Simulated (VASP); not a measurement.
# MgSe (an interface model) (v1.i) in VASP: further runs

MgSe (an interface model) (v1.i) is run at these levels: PBEsol; tasks: single point.

All numbers are computed with VASP 6.6.1; they aren't measurements. Logs are shortened: lines on timing, memory, paths and dates and some standing lists are left out, and cuts for length are marked.

## 1. The cell of the first run

The cell holds layers of an interface, 10 atoms: a = 4.198 Å, b = 4.198 Å, c = 17.103 Å, α = 90.00°, β = 90.00°, γ = 120.00°.

## 2. Single point, PBEsol

Input file INCAR:

```
PREC     = Accurate       # precision mode
ENCUT    = 520            # plane-wave cutoff, eV
EDIFF    = 1E-6           # SCF threshold, eV
ISMEAR   = 0              # smearing method
SIGMA    = 0.03           # smearing width, eV
LREAL    = False          # projectors in reciprocal space
LASPH    = True           # aspherical terms in the spheres
NELM     = 120            # most SCF steps
ALGO     = Normal         # electronic algorithm
ISIF     = 2              # what is computed and relaxed
LWAVE    = False          # write WAVECAR
LCHARG   = False          # write CHGCAR
GGA      = PS             # functional
NBANDS   = 31             # bands
GGA_COMPAT= False
```

Input file KPOINTS:

```
Automatic mesh
0
Gamma
  9 9 2
```

Input file POSCAR:

```
MgSe
1.0
    4.1979968525      0.0000000288      0.0000000000
   -2.0989984512      3.6355719048      0.0000000000
    0.0000000000      0.0000000000     17.1034097999
Mg Se
5 5
Direct
    0.0000000000      0.0000000000     -0.0001294108
    0.3333333333      0.6666666667      0.1992322501
    0.6666666667      0.3333333333      0.3996174399
    0.0000000000      0.0000000000      0.5999541919
    0.3333333333      0.6666666667      0.8004113033
    0.0000000000      0.0000000000      0.1500839632
    0.3333333333      0.6666666667      0.3497276196
    0.6666666667      0.3333333333      0.5500851654
    0.0000000000      0.0000000000      0.7504220144
    0.3333333333      0.6666666667      0.9505950553
```

Potentials or basis: VASP PAW PBE potentials, release 64 (Mg, Se).

Command:

```
$ cat potpaw_PBE.64/Mg/POTCAR potpaw_PBE.64/Se/POTCAR > POTCAR
$ mpirun -np 1 vasp_std > vasp.out
```

OUTCAR:

```text
PREC = Accurate
   ENCUT = 520
   EDIFF = 1E-6
   ISMEAR = 0
   LREAL = False
   LASPH = True
   NELM = 120
   ISIF = 2
   GGA = PS

 ion  position               nearest neighbor table
   1  0.000  0.000  1.000-  10 2.57  10 2.57  10 2.57   6 2.57
   2  0.333  0.667  0.199-   6 2.57   6 2.57   6 2.57   7 2.57
   3  0.667  0.333  0.400-   7 2.57   7 2.57   7 2.57   8 2.57
   4  0.000  0.000  0.600-   8 2.57   8 2.57   8 2.57   9 2.57
   5  0.333  0.667  0.800-  10 2.57   9 2.57   9 2.57   9 2.57
   6  0.000  0.000  0.150-   2 2.57   2 2.57   2 2.57   1 2.57
   7  0.333  0.667  0.350-   3 2.57   3 2.57   3 2.57   2 2.57
   8  0.667  0.333  0.550-   4 2.57   4 2.57   4 2.57   3 2.57
   9  0.000  0.000  0.750-   5 2.57   5 2.57   5 2.57   4 2.57
  10  0.333  0.667  0.951-   1 2.57   1 2.57   1 2.57   5 2.57

  LATTYP: Found a hexagonal cell.
 ALAT       =     4.1979968525
 C/A-ratio  =     4.0741835692

  Lattice vectors:

 A1 = (   4.1979968525,   0.0000000288,   0.0000000000)
 A2 = (  -2.0989984512,   3.6355719048,   0.0000000000)
 A3 = (   0.0000000000,   0.0000000000,  17.1034097999)

Analysis of symmetry for initial positions (statically):
=====================================================================
 Subroutine PRICEL returns:
 Original cell was already a primitive cell.

 Routine SETGRP: Setting up the symmetry group for a
 hexagonal supercell.

 Subroutine GETGRP returns: Found  6 space group operations
 (whereof  6 operations were pure point group operations)
 out of a pool of 24 trial point group operations.

The static configuration has the point symmetry C_3v.

Analysis of symmetry for dynamics (positions and initial velocities):
=====================================================================
 Subroutine PRICEL returns:
 Original cell was already a primitive cell.

 Routine SETGRP: Setting up the symmetry group for a
 hexagonal supercell.

 Subroutine GETGRP returns: Found  6 space group operations
 (whereof  6 operations were pure point group operations)
 out of a pool of 24 trial point group operations.

The dynamic configuration has the point symmetry C_3v.

 Subroutine INISYM returns: Found  6 space group operations
 (whereof  6 operations are pure point group operations),
 and found     1 'primitive' translations

----------------------------------------------------------------------------------------

                                     Primitive cell

  volume of cell :     261.0343

  direct lattice vectors                    reciprocal lattice vectors
     4.197996853  0.000000029  0.000000000     0.238208848  0.137529945  0.000000000
    -2.098998451  3.635571905  0.000000000    -0.000000002  0.275059887  0.000000000
     0.000000000  0.000000000 17.103409800     0.000000000  0.000000000  0.058467873

  length of vectors
     4.197996853  4.197996852 17.103409800     0.275059887  0.275059887  0.058467873

  position of ions in fractional coordinates (direct lattice)
     0.000000000  0.000000000  0.999870589
     0.333333333  0.666666667  0.199232250
     0.666666667  0.333333333  0.399617440
     0.000000000  0.000000000  0.599954192
     0.333333333  0.666666667  0.800411303
     0.000000000  0.000000000  0.150083963
     0.333333333  0.666666667  0.349727620
     0.666666667  0.333333333  0.550085165
     0.000000000  0.000000000  0.750422014
     0.333333333  0.666666667  0.950595055

  ion indices of the primitive-cell ions
   primitive index   ion index
                 1           1
                 2           2
                 3           3
                 4           4
                 5           5
                 6           6
                 7           7
                 8           8
                 9           9
                10          10

----------------------------------------------------------------------------------------

 KPOINTS: Automatic mesh

Automatic generation of k-mesh.
 Grid dimensions read from file:
 generate k-points for:    9    9    2

 Generating k-lattice:

  Cartesian coordinates                     Fractional coordinates (reciprocal lattice)
     0.026467650  0.015281105  0.000000000     0.111111111  0.000000000  0.000000000
    -0.000000000  0.030562210  0.000000000     0.000000000  0.111111111  0.000000000
     0.000000000  0.000000000  0.029233937     0.000000000  0.000000000  0.500000000

  Length of vectors
     0.030562210  0.030562210  0.029233937

  Shift w.r.t. Gamma in fractional coordinates (k-lattice)
     0.000000000  0.000000000  0.000000000

 Subroutine IBZKPT returns following result:
 ===========================================

 Found     24 irreducible k-points:

 Following reciprocal coordinates:
            Coordinates               Weight
  0.000000  0.000000  0.000000      1.000000
  0.111111  0.000000  0.000000      6.000000
  0.222222  0.000000  0.000000      6.000000
  0.333333  0.000000  0.000000      6.000000
  0.444444  0.000000  0.000000      6.000000
  0.111111  0.111111  0.000000      6.000000
[... 16 lines left out ...]
  0.333333  0.222222  0.500000     12.000000
  0.333333  0.333333  0.500000      2.000000
   k-points           NKPTS =     24   k-points in BZ     NKDIM =     24   number of bands    NBANDS=     31
   number of dos      NEDOS =    301   number of ions     NIONS =     10
   total plane-waves  NPLWV = 131072
   dimension x,y,z NGX =    32 NGY =   32 NGZ =  128
   dimension x,y,z NGXF=    64 NGYF=   64 NGZF=  256
   ions per type =               5   5
   NGX,Y,Z   is equivalent  to a cutoff of  12.67, 12.67, 12.44 a.u.
   NGXF,Y,Z  is equivalent  to a cutoff of  25.34, 25.34, 24.88 a.u.
 SYSTEM =  unknown system
   PREC   = accura    normal or accurate (medium, high low for compatibility)
   ISTART =      0    job   : 0-new  1-cont  2-samecut
   ICHARG =      2    charge: 1-file 2-atom 10-const
   ISPIN  =      1    spin polarized calculation?
   LNONCOLLINEAR =      F non collinear calculations
   LSORBIT =      F    spin-orbit coupling
   LASPH  =      T    aspherical Exc in radial PAW
   ENCUT  =  520.0 eV  38.22 Ry    6.18 a.u.   7.81  7.81 31.80*2*pi/ulx,y,z
   NELM   =    120;   NELMIN=  2; NELMDL= -5     # of ELM steps
   EDIFF  = 0.1E-05   stopping-criterion for ELM
   LREAL  =      F    real-space projection
   EDIFFG = 0.1E-04   stopping-criterion for IOM
   NSW    =      0    number of steps for IOM
   IBRION =     -1    ionic relax: 0-MD 1-quasi-New 2-CG
   NFREE  =      0    steps in history (QN), initial steepest desc. (CG)
   ISIF   =      2    stress and relaxation
   ISYM   =      2    0-nonsym 1-usesym 2-fastsym
   POTIM  = 0.5000    time-step for ionic-motion
   TEBEG  =    0.0;   TEEND  =   0.0 temperature during run
   PSTRESS=    0.0 pullay stress
   NELECT =      40.0000    total number of electrons
   NUPDOWN=      -1.0000    fix difference up-down
   EMIN   =  10.00;   EMAX   =-10.00  energy-range for DOS
   EFERMI =   0.00;   METHOD = LEGACY
   ISMEAR =     0;   SIGMA  =   0.03  broadening in eV -4-tet -1-fermi 0-gaus
   EFERMI_NEDOS =   21; number of points for ismear=-14 and -15
   IALGO  =     38    algorithm
   IMIX   =      4    mixing-type and parameters
     AMIX     =   0.40;   BMIX     =  1.00
     AMIX_MAG =   1.60;   BMIX_MAG =  1.00
  volume/ion in A,a.u.               =      26.10       176.15
  Fermi-wavevector in a.u.,A,eV,Ry     =   0.876050  1.655495 10.441980  0.767464
  Thomas-Fermi vector in A             =   1.995806
   LORBIT       =      0    0 simple, 1 ext, 2 COOP (PROOUT), +10 PAW based schemes
   GGA     = PS    functional components
   LHFCALC =     F    Hartree Fock is set to
   AEXX    =    0.0000 exact exchange contribution
   IVDW    =     0    specifies the selected vdW correction
   LEPSILON=     F    determine dielectric tensor
   LRPA    =     F    only Hartree local field effects (RPA)
 non-spin polarized calculation
 Gauss-broadening in eV      SIGMA  =   0.03
  energy-cutoff  :      520.00
  volume of cell :      261.03
 maximum number of plane-waves:      7045
 NGX is ok and might be reduce to    32
   NGX = 15   NGY = 15   NGZ = 63

 number of electron      40.0000000 magnetization

 Free energy of the ion-electron system (eV)
  ---------------------------------------------------
  ext. energy  EPLUGINS =         0.00000000
  ---------------------------------------------------
  free energy    TOTEN  =       -40.05107113 eV

  energy without entropy =      -40.05107113  energy(sigma->0) =      -40.05107113

 E-fermi :   0.7664     XC(G=0):  -8.3777

 val. band max:        0.6377128310   @ k =   0.0000   0.0000   0.0000
 cond. band min:       3.1817787506   @ k =   0.0000   0.0000   0.0000
 fundamental gap:      2.5440659196
 Fermi energy:         0.7664207380

 k-point     1 :       0.0000    0.0000    0.0000
  band No.  band energies     occupation
      1     -11.0309      2.00000
      2     -10.8483      2.00000
      3     -10.8426      2.00000
      4     -10.5292      2.00000
      5     -10.4972      2.00000
      6      -2.4498      2.00000
[... 23 lines left out ...]
     30       7.5753      0.00000
     31       7.5753      0.00000

 k-point     2 :       0.1111    0.0000    0.0000
  band No.  band energies     occupation
      1     -10.9783      2.00000
      2     -10.8025      2.00000
      3     -10.7967      2.00000
      4     -10.4981      2.00000
      5     -10.4661      2.00000
      6      -2.3748      2.00000
[... 23 lines left out ...]
     30       7.5644      0.00000
     31       7.7078      0.00000

 k-point     3 :       0.2222    0.0000    0.0000
  band No.  band energies     occupation
      1     -10.8351      2.00000
      2     -10.6821      2.00000
      3     -10.6727      2.00000
      4     -10.4209      2.00000
      5     -10.3884      2.00000
      6      -2.1982      2.00000
[... 703 lines left out ...]
     30       7.4521      0.00000
     31       7.6943      0.00000

 k-point    24 :       0.3333    0.3333    0.5000
  band No.  band energies     occupation
      1     -10.3439      2.00000
      2     -10.3372      2.00000
      3     -10.3153      2.00000
      4     -10.2924      2.00000
      5     -10.2836      2.00000
      6      -2.1155      2.00000
[... 23 lines left out ...]
     30       7.3534      0.00000
     31       8.2700      0.00000

------------------------ aborting loop because EDIFF is reached ----------------------------------------

  FORCE on cell =-STRESS in cart. coord.  units (eV):
  Direction    XX          YY          ZZ          XY          YZ          ZX
  --------------------------------------------------------------------------------------
  -------------------------------------------------------------------------------------
  Total        0.2388330      0.2388330      0.0179761     -0.0000000      0.0000000      0.0000000
  in kB        1.4659102      1.4659102      0.1103339     -0.0000000      0.0000000      0.0000000
  external PRESSURE =       1.0140515 kB  Pullay stress =       0.0000000 kB

 VOLUME and BASIS-vectors are now :
 -----------------------------------------------------------------------------
  energy-cutoff  :      520.00
  volume of cell :      261.03
      direct lattice vectors                 reciprocal lattice vectors
     4.197996853  0.000000029  0.000000000     0.238208848  0.137529945  0.000000000
    -2.098998451  3.635571905  0.000000000    -0.000000002  0.275059887  0.000000000
     0.000000000  0.000000000 17.103409800     0.000000000  0.000000000  0.058467873

 POSITION                                       TOTAL-FORCE (eV/Angst)
 -----------------------------------------------------------------------------------
      0.00000      0.00000     17.10120        -0.000000     -0.000000     -0.001066
     -0.00000      2.42371      3.40755        -0.000000     -0.000000      0.000134
      2.09900      1.21186      6.83482        -0.000000     -0.000000     -0.001235
      0.00000      0.00000     10.26126        -0.000000     -0.000000     -0.001407
     -0.00000      2.42371     13.68976        -0.000000     -0.000000     -0.002410
      0.00000      0.00000      2.56695         0.000000     -0.000000      0.001219
     -0.00000      2.42371      5.98153         0.000000      0.000000      0.001159
      2.09900      1.21186      9.40833        -0.000000     -0.000000      0.001176
      0.00000      0.00000     12.83478        -0.000000      0.000000      0.000914
     -0.00000      2.42371     16.25842         0.000000     -0.000000      0.001516
 -----------------------------------------------------------------------------------
    total drift:                               -0.000000     -0.000000      0.001470

  FREE ENERGIE OF THE ION-ELECTRON SYSTEM (eV)
  ---------------------------------------------------
  free  energy   TOTEN  =       -40.0510711273 eV

  energy  without entropy=      -40.0510711273  energy(sigma->0) =      -40.05107113
```

Run time: 4 min. Hardware: 1 thread of Intel Xeon 6975P-C, shared host; peak memory 0.44 GiB.

Results:

```yaml
Free_energy: -40.0511 eV
Pressure: 0.1 GPa
Band_gap_on_the_k_mesh: 2.54 eV, direct
```

Forces in eV/Å, atoms in the order of the input:
```
Mg   0.000  0.000 -0.001
Mg   0.000  0.000  0.000
Mg   0.000  0.000 -0.001
Mg   0.000  0.000 -0.001
Mg   0.000  0.000 -0.002
Se   0.000  0.000  0.001
Se   0.000  0.000  0.001
Se   0.000  0.000  0.001
Se   0.000  0.000  0.001
Se   0.000  0.000  0.002
```

Caveat: the PAW data sets were made with another functional, which shifts forces and pressure a little.

(Part 1 of 2 ends here.)
